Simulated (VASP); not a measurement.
# WS2 (R3m) in VASP: further runs

WS2 is run at these levels: PBEsol+D3(BJ); tasks: relaxation of shape and atoms at fixed volume.

All numbers are computed with VASP 6.6.1; they aren't measurements. Logs are shortened: lines on timing, memory, paths and dates and some standing lists are left out, and cuts for length are marked.

### Step 1. The cell of the first run

Symmetry: R3m, No. 160, trigonal system. The conventional cell has a = 3.151 Å, b = 3.151 Å, c = 17.698 Å, α = 90.00°, β = 90.00°, γ = 120.00°. W (site symmetry 3m) has 6 S at 2.41 Å and 6 W at 3.15 Å within 3.2 Å. S (site symmetry 3m) has 3 W at 2.41 Å and 10 S at 3.15 to 3.28 Å within 3.3 Å. S (site symmetry 3m) has 3 W at 2.41 Å and 10 S at 3.15 to 3.28 Å within 3.3 Å.

### Step 2. Relaxation of shape and atoms at fixed volume, PBEsol+D3(BJ) (16.91 Å³/atom)

Contents of INCAR:

```
ALGO = Normal
EDIFF = 1E-7
EDIFFG = -0.01
ENCUT = 600
GGA = PS
IBRION = 2
ISIF = 4
ISMEAR = 0
IVDW = 12
LASPH = T
LCHARG = F
LREAL = F
LWAVE = F
NELM = 100
NSW = 50
PREC = Accurate
SIGMA = 0.02
```

Contents of KPOINTS:

```
k-points
0
Gamma
  12 12 12
```

Contents of POSCAR:

```
WS2
1.0
    1.5756457579      0.9096995025      5.8992315995
   -1.5756457579      0.9096995025      5.8992315995
    0.0000000000     -1.8193990049      5.8992315995
W S
1 2
Direct
    0.0006393566      0.0006393566      0.0006393566
    0.2445139228      0.2445139228      0.2445139228
    0.4235467206      0.4235467206      0.4235467206
```

Potentials or basis: VASP PAW PBE potentials, release 64 (W_sv, S).

Started as:

```sh
$ cat potpaw_PBE.64/W_sv/POTCAR potpaw_PBE.64/S/POTCAR > POTCAR
$ mpirun -np 1 vasp_std > vasp.out
```

OUTCAR:

```text
EDIFF = 1E-7
   EDIFFG = -0.01
   ENCUT = 600
   GGA = PS
   IBRION = 2
   ISIF = 4
   ISMEAR = 0
   IVDW = 12
   LASPH = T
   LREAL = F
   NELM = 100
   NSW = 50
   PREC = Accurate
 IVDW          = 12

 ion  position               nearest neighbor table
   1  0.001  0.001  0.001-   2 2.41   2 2.41   2 2.41   3 2.41   3 2.41   3 2.41
   2  0.245  0.245  0.245-   1 2.41   1 2.41   1 2.41
   3  0.424  0.424  0.424-   1 2.41   1 2.41   1 2.41

  LATTYP: Found a trigonal (rhomboedric) cell.
 ALAT       =     6.1734225681
 COS(alpha) =     0.8697147789

  Lattice vectors:

 A1 = (   1.5756457579,   0.9096995025,   5.8992315995)
 A2 = (  -1.5756457579,   0.9096995025,   5.8992315995)
 A3 = (   0.0000000000,  -1.8193990049,   5.8992315995)

Analysis of symmetry for initial positions (statically):
=====================================================================
 Subroutine PRICEL returns:
 Original cell was already a primitive cell.

 Routine SETGRP: Setting up the symmetry group for a
 trigonal (rhombohedral) supercell.

 Subroutine GETGRP returns: Found  6 space group operations
 (whereof  6 operations were pure point group operations)
 out of a pool of 12 trial point group operations.

The static configuration has the point symmetry C_3v.

Analysis of symmetry for dynamics (positions and initial velocities):
=====================================================================
 Subroutine PRICEL returns:
 Original cell was already a primitive cell.

 Routine SETGRP: Setting up the symmetry group for a
 trigonal (rhombohedral) supercell.

 Subroutine GETGRP returns: Found  6 space group operations
 (whereof  6 operations were pure point group operations)
 out of a pool of 12 trial point group operations.

The dynamic configuration has the point symmetry C_3v.

 Subroutine INISYM returns: Found  6 space group operations
 (whereof  6 operations are pure point group operations),
 and found     1 'primitive' translations

----------------------------------------------------------------------------------------

                                     Primitive cell

  volume of cell :      50.7345

  direct lattice vectors                    reciprocal lattice vectors
     1.575645758  0.909699502  5.899231600     0.317330210  0.183210682  0.056504534
    -1.575645758  0.909699502  5.899231600    -0.317330210  0.183210682  0.056504534
     0.000000000 -1.819399005  5.899231600     0.000000000 -0.366421365  0.056504534

  length of vectors
     6.173422568  6.173422568  6.173422568     0.370752450  0.370752450  0.370752450

  position of ions in fractional coordinates (direct lattice)
     0.000639357  0.000639357  0.000639357
     0.244513923  0.244513923  0.244513923
     0.423546721  0.423546721  0.423546721

[... 67 lines left out ...]
 SYSTEM =  unknown system
   PREC   = accura    normal or accurate (medium, high low for compatibility)
   ISTART =      0    job   : 0-new  1-cont  2-samecut
   ICHARG =      2    charge: 1-file 2-atom 10-const
   ISPIN  =      1    spin polarized calculation?
   LNONCOLLINEAR =      F non collinear calculations
   LSORBIT =      F    spin-orbit coupling
   LASPH  =      T    aspherical Exc in radial PAW
   ENCUT  =  600.0 eV  44.10 Ry    6.64 a.u.  12.33 12.33 12.33*2*pi/ulx,y,z
   NELM   =    100;   NELMIN=  2; NELMDL= -5     # of ELM steps
   EDIFF  = 0.1E-06   stopping-criterion for ELM
   LREAL  =      F    real-space projection
   EDIFFG = -.1E-01   stopping-criterion for IOM
   NSW    =     50    number of steps for IOM
   IBRION =      2    ionic relax: 0-MD 1-quasi-New 2-CG
   NFREE  =      1    steps in history (QN), initial steepest desc. (CG)
   ISIF   =      4    stress and relaxation
   ISYM   =      2    0-nonsym 1-usesym 2-fastsym
   POTIM  = 0.5000    time-step for ionic-motion
   TEBEG  =    0.0;   TEEND  =   0.0 temperature during run
   PSTRESS=    0.0 pullay stress
   NELECT =      26.0000    total number of electrons
   NUPDOWN=      -1.0000    fix difference up-down
   EMIN   =  10.00;   EMAX   =-10.00  energy-range for DOS
   EFERMI =   0.00;   METHOD = LEGACY
   ISMEAR =     0;   SIGMA  =   0.02  broadening in eV -4-tet -1-fermi 0-gaus
   EFERMI_NEDOS =   21; number of points for ismear=-14 and -15
   IALGO  =     38    algorithm
   IMIX   =      4    mixing-type and parameters
     AMIX     =   0.40;   BMIX     =  1.00
     AMIX_MAG =   1.60;   BMIX_MAG =  1.00
  volume/ion in A,a.u.               =      16.91       114.12
  Fermi-wavevector in a.u.,A,eV,Ry     =   1.310081  2.475694 23.351851  1.716313
  Thomas-Fermi vector in A             =   2.440636
   LORBIT       =      0    0 simple, 1 ext, 2 COOP (PROOUT), +10 PAW based schemes
   GGA     = PS    functional components
   LHFCALC =     F    Hartree Fock is set to
   AEXX    =    0.0000 exact exchange contribution
   IVDW    =    12    specifies the selected vdW correction
   LEPSILON=     F    determine dielectric tensor
   LRPA    =     F    only Hartree local field effects (RPA)
 conjugate gradient relaxation of ions
 non-spin polarized calculation
 Gauss-broadening in eV      SIGMA  =   0.02
  energy-cutoff  :      600.00
  volume of cell :       50.73
 maximum number of plane-waves:      1712
 NGX is ok and might be reduce to    50
   NGX = 25   NGY = 25   NGZ = 25

--------------------------------------- Ionic step        1  -------------------------------------------

 number of electron      26.0000000 magnetization

 Free energy of the ion-electron system (eV)
  ---------------------------------------------------
  ext. energy  EPLUGINS =         0.00000000
  ---------------------------------------------------
  free energy    TOTEN  =       -25.23218745 eV

  energy without entropy =      -25.23218745  energy(sigma->0) =      -25.23218745

------------------------ aborting loop because EDIFF is reached ----------------------------------------

 Edisp (eV)   -1.21659

 E8    (eV) :    -0.7894
[... 278 lines left out ...]
--------------------------------------- Ionic step        8  -------------------------------------------

 number of electron      26.0000000 magnetization

 Free energy of the ion-electron system (eV)
  ---------------------------------------------------
  ext. energy  EPLUGINS =         0.00000000
  ---------------------------------------------------
  free energy    TOTEN  =       -25.24942768 eV

  energy without entropy =      -25.24942768  energy(sigma->0) =      -25.24942768

 E-fermi :   8.3619     XC(G=0): -11.4251

 val. band max:        8.1200925264   @ k =   0.5000   0.5000   0.5000
 cond. band min:       8.9533212359   @ k =  -0.1667   0.1667   0.0000
 fundamental gap:      0.8332287095
 Fermi energy:         8.3619420771

 k-point     1 :       0.0000    0.0000    0.0000
  band No.  band energies     occupation
      1     -66.5385      2.00000
      2     -30.8322      2.00000
      3     -30.6203      2.00000
      4     -30.6203      2.00000
      5      -7.8191      2.00000
      6      -5.6350      2.00000
[... 457 lines left out ...]
      4     -30.7533      2.00000
      5      -5.2205      2.00000
      6      -4.9793      2.00000
[... 9 lines left out ...]
     16      11.0156      0.00000
     17      12.3608      0.00000

 [... further k-points ...]

------------------------ aborting loop because EDIFF is reached ----------------------------------------

 Edisp (eV)   -1.21494

 E8    (eV) :    -0.7880
[... 26 lines left out ...]
  FREE ENERGIE OF THE ION-ELECTRON SYSTEM (eV)
  ---------------------------------------------------
  free  energy   TOTEN  =       -26.4643648477 eV

  energy  without entropy=      -26.4643648477  energy(sigma->0) =      -26.46436485

 reached required accuracy - stopping structural energy minimisation
```

OSZICAR:

```text
N       E                     dE             d eps       ncg     rms          rms(c)
DAV:   1     0.208625528139E+03    0.20863E+03   -0.14543E+04  6426   0.170E+03
DAV:   2    -0.164502130275E+02   -0.22508E+03   -0.22122E+03  7911   0.407E+02
DAV:   3    -0.263736918271E+02   -0.99235E+01   -0.98342E+01  8228   0.774E+01
DAV:   4    -0.265176079972E+02   -0.14392E+00   -0.14366E+00  8253   0.985E+00
[... 65 lines left out ...]
DAV:   1    -0.252493989252E+02    0.49800E-05   -0.21340E-03  7185   0.774E-01    0.227E-02
DAV:   2    -0.252494284650E+02   -0.29540E-04   -0.34227E-04  6445   0.154E-01    0.783E-03
DAV:   3    -0.252494278995E+02    0.56554E-06   -0.59112E-06  8791   0.243E-02    0.433E-03
DAV:   4    -0.252494277115E+02    0.18795E-06   -0.10031E-06  7218   0.705E-03    0.253E-03
DAV:   5    -0.252494276778E+02    0.33760E-07   -0.12144E-07  4519   0.259E-03
   8 F= -.26464365E+02 E0= -.26464365E+02  d E =-.819877E-05
```

CONTCAR:

```text
WS2
   1.00000000000000
     1.5665515136763453    0.9044489381481492    5.9679235970083750
    -1.5665515136763453    0.9044489381481492    5.9679235970083750
    -0.0000000000000000   -1.8088978762018844    5.9679235970091540
  W               S
     1     2
Direct
     0.0006517513188668    0.0006517513188668    0.0006517513188667
     0.2464160060176743    0.2464160060176743    0.2464160060176734
     0.4216322426634601    0.4216322426634601    0.4216322426634611

  0.00000000E+00  0.00000000E+00  0.00000000E+00
  0.00000000E+00  0.00000000E+00  0.00000000E+00
  0.00000000E+00  0.00000000E+00  0.00000000E+00
```

Run time: 36 min. Hardware: 1 thread of Intel Xeon Platinum 8259CL at 2.50GHz (Skylake/Cascade Lake), shared host; peak memory 0.51 GiB.

Results:

| Property | Result |
| --- | --- |
| Free energy | -26.4644 eV |
| Energy gained by relaxing | 5.2 meV/atom |
| Ionic steps | 8 |
| Pressure after relaxing | -1.6 GPa |
| Largest force after relaxing | 0.003 eV/Å |
| Band gap on the k mesh | 0.83 eV (least direct gap 1.99 eV) |
| Dispersion energy per atom | -0.405 eV |

Forces in eV/Å, atoms in the order of the input:
```
W    0.000  0.000  0.000
S    0.000  0.000 -0.003
S    0.000  0.000  0.003
```

The path:
```tsv
step	energy change (eV)	largest force (eV/Å)	pressure (GPa)	volume (Å³)
1	0.0000	0.4904	-5.08	50.73
2	-0.0102	0.0420	-2.49	50.73
3	-0.0104	0.0339	-2.82	50.73
4	-0.0146	0.0136	-2.15	50.73
5	-0.0156	0.0219	-1.62	50.73
6	-0.0156	0.0225	-1.60	50.73
7	-0.0156	0.0389	-1.62	50.73
8	-0.0156	0.0034	-1.61	50.73
```

Final structure:
```cif
data_structure
_symmetry_space_group_name_H-M 'P 1'
_symmetry_Int_Tables_number 1
_cell_length_a 6.2360
_cell_length_b 6.2360
_cell_length_c 6.2360
_cell_angle_alpha 29.098
_cell_angle_beta 29.098
_cell_angle_gamma 29.098
_cell_volume 50.73
loop_
_atom_site_label
_atom_site_type_symbol
_atom_site_fract_x
_atom_site_fract_y
_atom_site_fract_z
_atom_site_occupancy
W1 W 0.00065 0.00065 0.00065 1
S1 S 0.24642 0.24642 0.24642 1
S2 S 0.42163 0.42163 0.42163 1
```

Caveat: the PAW data sets were made with another functional, which shifts forces and pressure a little; spin-orbit coupling is left out, which moves the levels of the heavy elements.

### Step 3. Relaxation of shape and atoms at fixed volume, PBEsol+D3(BJ) (17.40 Å³/atom)

This run uses another cell than the first one, of 17.40 Å³/atom.

Contents of INCAR:

```
ALGO = Normal ; EDIFF = 1E-7
EDIFFG = -0.01 ; ENCUT = 600
GGA = PS ; IBRION = 2
ISIF = 4 ; ISMEAR = 0
IVDW = 12 ; LASPH = T
LCHARG = F ; LREAL = F
LWAVE = F ; NELM = 100
NSW = 50 ; PREC = Accurate
SIGMA = 0.02
```

KPOINTS is that of step 2.

Contents of POSCAR:

```
WS2
1.0
    1.5815367028      0.9131006411      6.0259109041
   -1.5815367028      0.9131006411      6.0259109041
    0.0000000000     -1.8262012821      6.0259109041
W S
1 2
Direct
    0.0006517312      0.0006517312      0.0006517312
    0.2464624302      0.2464624302      0.2464624302
    0.4215858386      0.4215858386      0.4215858386
```

Potentials or basis: VASP PAW PBE potentials, release 64 (W_sv, S).

Started as:

```sh
$ cat potpaw_PBE.64/W_sv/POTCAR potpaw_PBE.64/S/POTCAR > POTCAR
$ mpirun -np 1 vasp_std > vasp.out
```

It took 34 min on 1 thread of Intel Xeon Platinum 8259CL at 2.50GHz (Skylake/Cascade Lake), shared host; peak memory 0.51 GiB.

The run converged. Its results:

```
Free energy                  : -26.4438 eV
Energy gained by relaxing    : 5.3 meV/atom
Ionic steps                  : 8
Pressure after relaxing      : -2.7 GPa
Largest force after relaxing : 0.004 eV/Å
Band gap on the k mesh       : 0.95 eV (least direct gap 1.95 eV)
Dispersion energy per atom   : -0.393 eV
```

Forces in eV/Å, atoms in the order of the input:
```
W    0.000  0.000  0.002
S    0.000  0.000 -0.004
S    0.000  0.000  0.003
```

Step by step:
| step | energy change (eV) | largest force (eV/Å) | pressure (GPa) | volume (Å³) |
| --- | --- | --- | --- | --- |
| 1 | 0.0000 | 0.4764 | -6.33 | 52.21 |
| 2 | -0.0100 | 0.0222 | -3.88 | 52.21 |
| 3 | -0.0101 | 0.0289 | -4.11 | 52.21 |
| 4 | -0.0147 | 0.0108 | -3.39 | 52.21 |
| 5 | -0.0160 | 0.0130 | -2.74 | 52.21 |
| 6 | -0.0160 | 0.0140 | -2.72 | 52.21 |
| 7 | -0.0160 | 0.0234 | -2.76 | 52.21 |
| 8 | -0.0160 | 0.0042 | -2.73 | 52.21 |

Final structure:
```
W S
1.0
     1.57114    0.90710    6.10595
    -1.57114    0.90710    6.10595
     0.00000   -1.81419    6.10595
W S
1 2
Direct
  0.00066 0.00066 0.00066
  0.24843 0.24843 0.24843
  0.41961 0.41961 0.41961
```

Levels at points of the mesh, in eV from the valence-band top:
```
           k point  band 11  band 12  band 13  band 14  band 15  band 16
(0.00, 0.00, 0.00)    -2.28    -1.49    -1.35     2.24     2.24     2.55
(0.50, 0.00, 0.00)    -2.61    -1.78    -1.77     2.36     2.58     3.64
(0.50, 0.50, 0.00)    -3.26    -2.00    -1.59     2.31     2.76     3.19
(0.50, 0.50, 0.50)    -2.24    -2.24     0.00     2.33     2.33     2.41
```

Caveat: the PAW data sets were made with another functional, which shifts forces and pressure a little; spin-orbit coupling is left out, which moves the levels of the heavy elements.
